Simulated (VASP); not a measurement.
InSb:

```
CELL_PARAMETERS angstrom
0.00000 3.27951 3.27951
3.27951 0.00000 3.27951
3.27951 3.27951 0.00000
ATOMIC_POSITIONS crystal
In 0.00000 0.00000 0.00000
Sb 0.25000 0.25000 0.25000
```

Base run:

* Program: VASP 6.6.1
* Functional: PBE
* Potentials or basis: VASP PAW PBE potentials, release 64 (In_d, Sb)
* Cutoff: 500 eV
* k mesh: 6 × 6 × 6
* Occupations: fermi-dirac, width 0.02 eV
* Spin: no spin polarisation

Its results: band gap on the k mesh zero (filled and empty bands touch); pressure 1.4 GPa.

The run is repeated on the same cell with these changes: functional from PBE to r2SCAN; cutoff from 500 eV to 550 eV. What comes out?

Band gap on the k mesh 0.01 eV; pressure 0.0 GPa.

Caveats: semilocal functionals underestimate gaps, and a narrow one can read as zero; spin-orbit coupling is left out, which moves the levels of the heavy elements; the smearing spreads over this small gap (at least some runs); the PAW data sets were made with another functional, which shifts forces and pressure a little (at least some runs).

Wall-clock times with 2 atoms in the input: PBE single point, 18 s on one MPI rank of Intel Xeon 8481C; r2SCAN single point, 92 s on one MPI rank of Intel Xeon (Emerald Rapids). Launch command: `mpirun -np 1 vasp_std > vasp.out`. This isn't a like-for-like benchmark. The hosts were shared with other jobs, which can slow a run.
